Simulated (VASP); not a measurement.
# InP (R3m) in VASP: G0W0 quasiparticle levels with PBE

Aim: the G0W0 quasiparticle levels of InP with PBE.

Everything below comes from runs of VASP 6.6.1. Logs are shortened: lines on timing, memory, paths and dates and some standing lists are left out, and cuts for length are marked.

### Step 1. The cell of the first run

Symmetry: R3m, No. 160, trigonal system. Conventional cell: a = 4.219 Å, b = 4.219 Å, c = 10.175 Å, α = 90.00°, β = 90.00°, γ = 120.00°. Within 3.4 Å of In (site symmetry 3m) lie 4 P at 2.56 to 2.57 Å. P (site symmetry 3m) has 4 In at 2.56 to 2.57 Å within 3.4 Å.

### Step 2. G0W0 quasiparticle levels, PBE

The input, POSCAR:

```
InP
1.0
   -0.0306926876      2.9526328236      2.9526328236
    2.9526328236     -0.0306926876      2.9526328236
    2.9526328236      2.9526328236     -0.0306926876
In P
1 1
Direct
   -0.0008353263     -0.0008353263     -0.0008353263
    0.2508353263      0.2508353263      0.2508353263
```

The input, INCAR.step1:

```
SYSTEM = InP
PREC     = Accurate       ! precision mode
ENCUT    = 500            ! plane-wave cutoff, eV
EDIFF    = 1E-8           ! SCF threshold, eV
ISMEAR   = 0              ! smearing method
SIGMA    = 0.01           ! smearing width, eV
LREAL    = .FALSE.        ! projectors in reciprocal space
LASPH    = .TRUE.         ! aspherical terms in the spheres
NELM     = 80             ! most SCF steps
ALGO     = Normal         ! electronic algorithm
LWAVE    = .TRUE.         ! write WAVECAR
LCHARG   = .FALSE.        ! write CHGCAR
GGA      = PE             ! functional
```

The input, INCAR.step2:

```
SYSTEM = InP
PREC     = Accurate       ! precision mode
ENCUT    = 500            ! plane-wave cutoff, eV
EDIFF    = 1E-8           ! SCF threshold, eV
ISMEAR   = 0              ! smearing method
SIGMA    = 0.01           ! smearing width, eV
LREAL    = .FALSE.        ! projectors in reciprocal space
LASPH    = .TRUE.         ! aspherical terms in the spheres
NELM     = 1              ! most SCF steps
ALGO     = Exact          ! electronic algorithm
LWAVE    = .TRUE.         ! write WAVECAR
LCHARG   = .FALSE.        ! write CHGCAR
GGA      = PE             ! functional
NBANDS   = 227            ! bands
LOPTICS  = .TRUE.         ! frequency-dependent dielectric function
ISTART   = 1
```

The input, INCAR.step3:

```
SYSTEM = InP
PREC     = Accurate       ! precision mode
ENCUT    = 500            ! plane-wave cutoff, eV
EDIFF    = 1E-8           ! SCF threshold, eV
ISMEAR   = 0              ! smearing method
SIGMA    = 0.01           ! smearing width, eV
LREAL    = .FALSE.        ! projectors in reciprocal space
LASPH    = .TRUE.         ! aspherical terms in the spheres
ALGO     = EVGW0          ! electronic algorithm
LWAVE    = .FALSE.        ! write WAVECAR
LCHARG   = .FALSE.        ! write CHGCAR
GGA      = PE             ! functional
NELMGW   = 1            
NBANDS   = 227            ! bands
ENCUTGW  = 150.0          ! cutoff of the response function
NOMEGA   = 96             ! frequency points
PRECFOCK = Fast         
ISTART   = 1            
NBANDSGW = 17           
OMEGAMAX = 20
```

The input, KPOINTS:

```
Automatic mesh
0
G
  4 4 4
  0 0 0
```

Potentials or basis: VASP PAW PBE potentials, release 64 (In_d_GW, P_GW).

Run with:

```console
> cat potpaw_PBE.64/In_d_GW/POTCAR potpaw_PBE.64/P_GW/POTCAR > POTCAR
> cp INCAR.step1 INCAR
> mpirun -np 1 vasp_std > vasp.out
> cp INCAR.step2 INCAR
> mpirun -np 1 vasp_std > vasp.out
> cp INCAR.step3 INCAR
> mpirun -np 1 vasp_std > vasp.out
```

OUTCAR:

```text
SYSTEM = InP
   PREC = Accurate
   ENCUT = 500
   EDIFF = 1E-8
   ISMEAR = 0
   LREAL = .FALSE.
   LASPH = .TRUE.
   GGA = PE
   NELMGW = 1
   ENCUTGW = 150.0
   PRECFOCK = Fast
   ISTART = 1

 ion  position               nearest neighbor table
   1  0.999  0.999  0.999-   2 2.56   2 2.57   2 2.57   2 2.57
   2  0.251  0.251  0.251-   1 2.56   1 2.57   1 2.57   1 2.57

  LATTYP: Found a trigonal (rhomboedric) cell.
 ALAT       =     4.1757661840
 COS(alpha) =     0.4895785254

  Lattice vectors:

 A1 = (  -0.0306926876,   2.9526328236,   2.9526328236)
 A2 = (   2.9526328236,  -0.0306926876,   2.9526328236)
 A3 = (   2.9526328236,   2.9526328236,  -0.0306926876)

Analysis of symmetry for initial positions (statically):
=====================================================================
 Subroutine PRICEL returns:
 Original cell was already a primitive cell.

 Routine SETGRP: Setting up the symmetry group for a
 trigonal (rhombohedral) supercell.

 Subroutine GETGRP returns: Found  6 space group operations
 (whereof  6 operations were pure point group operations)
 out of a pool of 12 trial point group operations.

The static configuration has the point symmetry C_3v.

Analysis of symmetry for dynamics (positions and initial velocities):
=====================================================================
 Subroutine PRICEL returns:
 Original cell was already a primitive cell.

 Routine SETGRP: Setting up the symmetry group for a
 trigonal (rhombohedral) supercell.

 Subroutine GETGRP returns: Found  6 space group operations
 (whereof  6 operations were pure point group operations)
 out of a pool of 12 trial point group operations.

The dynamic configuration has the point symmetry C_3v.

 Subroutine INISYM returns: Found  6 space group operations
 (whereof  6 operations are pure point group operations),
 and found     1 'primitive' translations

----------------------------------------------------------------------------------------

                                     Primitive cell

  volume of cell :      52.2851

[... 50 lines left out ...]
 -0.250000  0.250000  0.000000      6.000000
  0.500000  0.500000  0.000000      3.000000
  0.250000  0.250000  0.250000      2.000000
  0.500000  0.250000  0.250000      6.000000
 -0.250000  0.250000  0.250000      6.000000
  0.500000  0.500000  0.250000      6.000000
 -0.250000  0.500000  0.250000      6.000000
  0.500000  0.500000  0.500000      1.000000
   k-points           NKPTS =     13   k-points in BZ     NKDIM =     64   number of bands    NBANDS=    227
   number of dos      NEDOS =    301   number of ions     NIONS =      2
   total plane-waves  NPLWV =  27000
   dimension x,y,z NGX =    30 NGY =   30 NGZ =   30
   dimension x,y,z NGXF=    60 NGYF=   60 NGZF=   60
   ions per type =               1   1
   NGX,Y,Z   is equivalent  to a cutoff of  11.94, 11.94, 11.94 a.u.
   NGXF,Y,Z  is equivalent  to a cutoff of  23.89, 23.89, 23.89 a.u.
 SYSTEM =  InP
   PREC   = accura    normal or accurate (medium, high low for compatibility)
   ISTART =      1    job   : 0-new  1-cont  2-samecut
   ICHARG =      0    charge: 1-file 2-atom 10-const
   ISPIN  =      1    spin polarized calculation?
   LNONCOLLINEAR =      F non collinear calculations
   LSORBIT =      F    spin-orbit coupling
   LASPH  =      T    aspherical Exc in radial PAW
   ENCUT  =  500.0 eV  36.75 Ry    6.06 a.u.   7.61  7.61  7.61*2*pi/ulx,y,z
   NELM   =     60;   NELMIN=  2; NELMDL=  0     # of ELM steps
   EDIFF  = 0.1E-07   stopping-criterion for ELM
   LREAL  =      F    real-space projection
   EDIFFG = 0.1E-06   stopping-criterion for IOM
   NSW    =      0    number of steps for IOM
   IBRION =     -1    ionic relax: 0-MD 1-quasi-New 2-CG
   NFREE  =      0    steps in history (QN), initial steepest desc. (CG)
   ISIF   =      0    stress and relaxation
   ISYM   =      3    0-nonsym 1-usesym 2-fastsym
   POTIM  = 0.5000    time-step for ionic-motion
   TEBEG  =    0.0;   TEEND  =   0.0 temperature during run
   PSTRESS=    0.0 pullay stress
   NELECT =      18.0000    total number of electrons
   NUPDOWN=      -1.0000    fix difference up-down
   EMIN   =  10.00;   EMAX   =-10.00  energy-range for DOS
   EFERMI =   0.00;   METHOD = LEGACY
   ISMEAR =     0;   SIGMA  =   0.01  broadening in eV -4-tet -1-fermi 0-gaus
   EFERMI_NEDOS =   21; number of points for ismear=-14 and -15
   IALGO  =     38    algorithm
   IMIX   =      4    mixing-type and parameters
     AMIX     =   0.40;   BMIX     =  1.00
     AMIX_MAG =   1.60;   BMIX_MAG =  1.00
  volume/ion in A,a.u.               =      26.14       176.42
  Fermi-wavevector in a.u.,A,eV,Ry     =   1.147378  2.168230 17.911743  1.316476
  Thomas-Fermi vector in A             =   2.284058
   LORBIT       =      0    0 simple, 1 ext, 2 COOP (PROOUT), +10 PAW based schemes
   GGA     = PE    functional components
   LHFCALC =     T    Hartree Fock is set to
   PRECFOCK=fast      Normal, Fast or Accurate (Low or Medium for compatibility)
   ENCUT4O =  -1.0   cutoff for four orbital integrals eV
   NKREDX  =     1    reduce k-point grid by
   NKREDY  =     1    reduce k-point grid by
   NKREDZ  =     1    reduce k-point grid by
   AEXX    =    1.0000 exact exchange contribution
   HFSCREEN=    0.0000 screening length (either q_TF or 0.3 A-1)
   HFSCREENC=   0.0000 screening length for correlation (either q_TF or 0.3 A-1)
   ENCUTFOCK=  -1.0 apply spherical cutoff to Coloumb kernel
   IVDW    =     0    specifies the selected vdW correction
   LEPSILON=     F    determine dielectric tensor
   LRPA    =     F    only Hartree local field effects (RPA)
   LRPAFORCE           =     F    calculate RPA forces
   ENCUTGW             = 150.0    cutoff for response function in eV
   ENCUTGWSOFT         = 120.0    soft cutoff for Coulomb kernel in GW response function in eV
   ENCUTLF             =  -1.0    cutoff for local field effects
   NELMGW              =     1    number of iterations in solving QP/BSE equation
   NELMHF              =     1    number of iterations in the inner HF iteration
   NKREDLFX            =     1    NKREDLFY  =   1   NKREDLFZ  =   1
 non-spin polarized calculation
 Gauss-broadening in eV      SIGMA  =   0.01
  energy-cutoff  :      500.00
  volume of cell :       52.29
 maximum number of plane-waves:      1351
  NGX = 18; NGY = 18; NGZ = 18
   NGX = 15   NGY = 15   NGZ = 15
 maximum number of plane-waves:       224
 NGX is ok and might be reduce to    18

 QP shifts <psi_nk| G(iteration)W_0 |psi_nk>: iteration 1
 for sc-GW calculations column KS-energies equals QP-energies in previous step
 and V_xc(KS)=  KS-energies - (<T + V_ion + V_H > + <T+V_H+V_ion>^1  + <V_x>^1)

 k-point   1 :       0.0000    0.0000    0.0000
  band No.  KS-energies  QP-energies   sigma(KS)   V_xc(KS)     V^pw_x(r,r')   Z            occupation Imag(sigma)

      1     -10.5812     -12.6138     -19.5620     -16.6045     -25.3389       0.6872       2.0000       0.1743
      2     -10.5812     -12.6138     -19.5620     -16.6045     -25.3389       0.6872       2.0000       0.1743
      3     -10.5812     -12.6138     -19.5620     -16.6045     -25.3389       0.6872       2.0000       0.1743
      4     -10.4500     -12.5148     -19.6822     -16.6842     -25.3566       0.6887       2.0000       0.0983
      5     -10.4500     -12.5148     -19.6822     -16.6842     -25.3566       0.6887       2.0000       0.0983
      6      -7.6700      -8.0302     -11.8616     -11.2501     -18.1503       0.5890       2.0000       0.8304
[... 248 lines left out ...]
      3     -10.5456     -12.5889     -19.6030     -16.6336     -25.3584       0.6881       2.0000       0.1636
      4     -10.4368     -12.4996     -19.6989     -16.7071     -25.3859       0.6895       2.0000       0.1043
      5     -10.4368     -12.4996     -19.6989     -16.7071     -25.3859       0.6895       2.0000       0.1043
      6      -6.0135      -6.4653     -12.8485     -12.1510     -18.4834       0.6478       2.0000       0.7128
[... 9 lines left out ...]
     16      14.1211      14.1954     -10.1009     -10.2025      -4.1184       0.7315       0.0000      -0.4024
     17      15.6611      15.7032     -10.1347     -10.1926      -3.8198       0.7281       0.0000      -0.5840
```

OUTCAR.step1:

```text
SYSTEM = InP
   PREC = Accurate
   ENCUT = 500
   EDIFF = 1E-8
   ISMEAR = 0
   LREAL = .FALSE.
   LASPH = .TRUE.
[... 415 lines left out ...]
      5.86967      5.86967      5.86967        -0.000553     -0.000553     -0.000553
      1.47355      1.47355      1.47355         0.000553      0.000553      0.000553
 -----------------------------------------------------------------------------------
    total drift:                               -0.000150     -0.000150     -0.000150

  FREE ENERGIE OF THE ION-ELECTRON SYSTEM (eV)
  ---------------------------------------------------
  free  energy   TOTEN  =        -8.3034557025 eV

  energy  without entropy=       -8.3034557025  energy(sigma->0) =       -8.30345570
```

It took 13 min on 1 thread of Intel Xeon Platinum 8488C (Sapphire Rapids), shared host; peak memory 0.68 GiB.

Results:

| Item | Value |
| --- | --- |
| Quasiparticle gap | 0.92 eV |
| Least direct quasiparticle gap | 0.92 eV |
| Band gap of the starting levels on the mesh | 0.42 eV |
| Least direct gap of the starting levels on the mesh | 0.42 eV |

Caveat: the k points lie up to 0.46 Å⁻¹ apart; bands, screening cutoff and mesh are small and nothing is extrapolated, so the quasiparticle values aren't converged; spin-orbit coupling is left out, which moves the levels of the heavy elements.
